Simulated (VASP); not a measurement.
# In2O3 (R-3c) in VASP: a series of runs, part 2 of 2

VASP 6.6.1. Earlier steps stand in the parts before.

## (3) Single point, r2SCAN (epitaxial xy strain -2.0%)

File POSCAR:

```
In2O3
1.0
    2.6988265574      1.5581682395      4.9597255893
   -2.6988265574      1.5581682395      4.9597255893
    0.0000000000     -3.1163364788      4.9597255894
In O
4 6
Direct
    0.6447018050      0.6447018050      0.6447018050
    0.8552981950      0.8552981950      0.8552981950
    0.3552981950      0.3552981950      0.3552981950
    0.1447018050      0.1447018050      0.1447018050
    0.0472387417      0.7500000000      0.4527612583
    0.7500000000      0.4527612583      0.0472387417
    0.4527612583      0.0472387417      0.7500000000
    0.9527612583      0.2500000000      0.5472387417
    0.5472387417      0.9527612583      0.2500000000
    0.2500000000      0.5472387417      0.9527612583
```

File INCAR.step1:

```
SYSTEM = In2O3
  ALGO = Normal
  EDIFF = 1E-4
  ENCUT = 520
  GGA = PE
  ISMEAR = 0
  LASPH = .TRUE.
  LCHARG = .FALSE.
  LREAL = .FALSE.
  LWAVE = .TRUE.
  NBANDS = 55
  NELM = 100
  PREC = Accurate
  SIGMA = 0.01
```

File INCAR.step2:

```
SYSTEM = In2O3
  ALGO = Normal
  EDIFF = 1E-6
  ENCUT = 520
  ISIF = 2
  ISMEAR = 0
  ISTART = 1
  LASPH = .TRUE.
  LCHARG = .FALSE.
  LMIXTAU = .TRUE.
  LREAL = .FALSE.
  LWAVE = .FALSE.
  METAGGA = R2SCAN
  NBANDS = 55
  NELM = 100
  PREC = Accurate
  SIGMA = 0.01
```

File KPOINTS:

```
k-points
0
G
  6 6 6
  0 0 0
```

Potentials or basis: VASP PAW PBE potentials, release 64 (In_d, O).

Command:

```sh
$ cat potpaw_PBE.64/In_d/POTCAR potpaw_PBE.64/O/POTCAR > POTCAR
$ cp INCAR.step1 INCAR
$ mpirun -np 1 vasp_std > vasp.out
$ cp INCAR.step2 INCAR
$ mpirun -np 1 vasp_std > vasp.out
```

OUTCAR:

```text
SYSTEM = In2O3
   EDIFF = 1E-6
   ENCUT = 520
   ISIF = 2
   ISMEAR = 0
   ISTART = 1
   LASPH = .TRUE.
   LREAL = .FALSE.
   METAGGA = R2SCAN
   NELM = 100
   PREC = Accurate

 ion  position               nearest neighbor table
   1  0.645  0.645  0.645-   8 2.11  10 2.11   9 2.11   7 2.24   5 2.24   6 2.24   2 3.13   3 3.18
                             3 3.18   3 3.18   2 3.61   2 3.61   2 3.61   4 3.98   4 3.98   4 3.98
   2  0.855  0.855  0.855-  10 2.11   8 2.11   9 2.11   7 2.24   6 2.24   5 2.24   1 3.13   4 3.18
                             4 3.18   4 3.18   1 3.61   1 3.61   1 3.61   3 3.98   3 3.98   3 3.98
   3  0.355  0.355  0.355-   5 2.11   6 2.11   7 2.11   9 2.24   8 2.24  10 2.24   4 3.13   1 3.18
[... 1623 lines left out ...]

 VOLUME and BASIS-vectors are now :
 -----------------------------------------------------------------------------
  energy-cutoff  :      520.00
  volume of cell :      125.14
      direct lattice vectors                 reciprocal lattice vectors
     2.698826557  1.558168240  4.959725589     0.185265703  0.106963204  0.067208019
    -2.698826557  1.558168240  4.959725589    -0.185265703  0.106963204  0.067208019
     0.000000000 -3.116336479  4.959725589     0.000000000 -0.213926407  0.067208019

 POSITION                                       TOTAL-FORCE (eV/Angst)
 -----------------------------------------------------------------------------------
      0.00000      0.00000      9.59263        -0.000000     -0.000000     -0.020310
      0.00000      0.00000     12.72613        -0.000000      0.000000      0.020310
      0.00000      0.00000      5.28654        -0.000000      0.000000      0.020310
      0.00000      0.00000      2.15304        -0.000000     -0.000000     -0.020310
     -1.89663     -0.16872      6.19966         0.001894      0.003281     -0.000000
      0.80220      1.72689      6.19966         0.001894     -0.003281      0.000000
      1.09443     -1.55817      6.19966        -0.003789      0.000000      0.000000
      1.89663      0.16872      8.67952        -0.001894     -0.003281      0.000000
     -1.09443      1.55817      8.67952         0.003789      0.000000      0.000000
     -0.80220     -1.72689      8.67952        -0.001894      0.003281     -0.000000
 -----------------------------------------------------------------------------------
    total drift:                               -0.000000     -0.000000      0.000000

  FREE ENERGIE OF THE ION-ELECTRON SYSTEM (eV)
  ---------------------------------------------------
  free  energy   TOTEN  =      -144.3288806460 eV

  energy  without entropy=     -144.3288806460  energy(sigma->0) =     -144.32888065
```

OUTCAR.step1:

```text
SYSTEM = In2O3
   EDIFF = 1E-4
   ENCUT = 520
   GGA = PE
   ISMEAR = 0
[... 1652 lines left out ...]
      1.09443     -1.55817      6.19966         0.012376     -0.000000      0.000000
      1.89663      0.16872      8.67952         0.006188      0.010718     -0.000000
     -1.09443      1.55817      8.67952        -0.012376     -0.000000      0.000000
     -0.80220     -1.72689      8.67952         0.006188     -0.010718      0.000000
 -----------------------------------------------------------------------------------
    total drift:                               -0.000000     -0.000000      0.000000

  FREE ENERGIE OF THE ION-ELECTRON SYSTEM (eV)
  ---------------------------------------------------
  free  energy   TOTEN  =       -55.1286696989 eV

  energy  without entropy=      -55.1286696989  energy(sigma->0) =      -55.12866970
```

Wall time 22 min (1 thread of Intel Xeon Platinum 8259CL at 2.50GHz (Skylake/Cascade Lake), shared host); peak memory 0.45 GiB.

What came out:

```yaml
Free_energy: -144.3289 eV
Pressure: 5.7 GPa
Largest_force: 0.020 eV/Å
Band_gap_on_the_k_mesh: 1.93 eV
```

Forces on the atoms (eV/Å):
```
In   0.000  0.000 -0.020
In   0.000  0.000  0.020
In   0.000  0.000  0.020
In   0.000  0.000 -0.020
O    0.002  0.003  0.000
O    0.002 -0.003  0.000
O   -0.004  0.000  0.000
O   -0.002 -0.003  0.000
O    0.004  0.000  0.000
O   -0.002  0.003  0.000
```

Stress tensor (GPa, compression positive):
```
7.97 0.00 0.00
0.00 7.97 0.00
0.00 0.00 1.08
```

Caveat: the cell differs from its parent crystal (epitaxial xy strain -2.0%); the stress differs along the axes, from 1 to 8 GPa; the PAW data sets were made with another functional, which shifts forces and pressure a little; spin-orbit coupling is left out, which moves the levels of the heavy elements.
